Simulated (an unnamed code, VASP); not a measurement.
PdCl4 in VASP and in the unnamed code

Contents of INCAR:

```
ALGO = Normal
EDIFF = 1E-6
ENCUT = 520
GGA = PE
ISIF = 2
ISMEAR = 0
LASPH = T
LCHARG = F
LREAL = F
LWAVE = F
NBANDS = 49
NELM = 60
PREC = Accurate
SIGMA = 0.2
```

KPOINTS

```
k-points
0
Gamma
  6 4 2
```

Contents of POSCAR:

```
PdCl4
1.0
    0.0000000000      0.0000000000     -3.5556519821
    0.0000000000     -7.5220479116      0.0000000000
  -10.2974384677      0.0000000000      0.0000000000
Pd Cl
2 8
Direct
    0.0000000000      0.0000000000      0.0000000000
    0.5000000000      0.5000000000      0.5000000000
    0.0000000000      0.4473479661      0.6505340126
    0.0000000000      0.5526520339      0.3494659874
    0.5000000000      0.0526520339      0.1505340126
    0.5000000000      0.9473479661      0.8494659874
    0.5000000000      0.8018427593      0.5522000711
    0.5000000000      0.1981572407      0.4477999289
    0.0000000000      0.6981572407      0.0522000711
    0.0000000000      0.3018427593      0.9477999289
```

Input for the unnamed code:

```yaml
crystal:
  lattice:
    - [0.0, 0.0, -3.5556519821]
    - [0.0, -7.5220479116, 0.0]
    - [-10.2974384677, 0.0, 0.0]
  atoms:
    - { symbol: Pd, position: [0.0, 0.0, 0.0] }
    - { symbol: Pd, position: [0.5, 0.5, 0.5] }
    - { symbol: Cl, position: [0.0, 0.4473479661, 0.6505340126] }
    - { symbol: Cl, position: [0.0, 0.5526520339, 0.3494659874] }
    - { symbol: Cl, position: [0.5, 0.0526520339, 0.1505340126] }
    - { symbol: Cl, position: [0.5, 0.9473479661, 0.8494659874] }
    - { symbol: Cl, position: [0.5, 0.8018427593, 0.5522000711] }
    - { symbol: Cl, position: [0.5, 0.1981572407, 0.4477999289] }
    - { symbol: Cl, position: [0.0, 0.6981572407, 0.0522000711] }
    - { symbol: Cl, position: [0.0, 0.3018427593, 0.9477999289] }
basis:
  ecutwfc: 420
kpoints:
  mp_grid: { grid: [6, 4, 2] }
hamiltonian:
  xc: pbe
scf:
  occupations: { method: gaussian, width: 0.2 }
  lower_state_search: "off"
output:
  forces: true
  stress: true
  eigenvalues: true
```

Alike in both runs: task single point; functional PBE; k mesh 6 × 4 × 2; occupations gaussian, width 0.2 eV; no spin polarisation.

```csv
,VASP,unnamed code
version,VASP 6.6.1,unnamed code
potentials or method,"VASP PAW PBE potentials, release 64 (Pd, Cl)","scalar-relativistic, plane waves, PAW"
plane-wave cutoff (eV),520,420
valence electrons in the cell,76,92
```

|  | VASP | unnamed code | unnamed code less VASP |
| --- | --- | --- | --- |
| pressure (GPa) | -0.1 | 0.1 | +0.19 |
| traceless stress, the component that is largest in VASP (GPa) | 0.16 | 0.13 | -0.028 |
| rms of the force components (eV/Å) | 0.020 | 0.012 | -0.0083 |

Atom by atom the forces differ by 0.014 eV/Å (rms over components). VASP's potentials hold 76 valence electrons a cell and the unnamed code's 92, so a difference there can come from the potentials and not from the codes.

Time and hardware:

- unnamed code: 20 s of wall time on 1 thread of an Arm Neoverse V2, started by `dft run input.yaml --threads 1 --pin off --max-ram 2560MiB --backend cpu --events-out ev --progress --plain --runs-dir out`.

Each run was timed once on a host shared with other jobs, which can slow it. A run may also have computed things that aren't shown. The unnamed code was a development build.
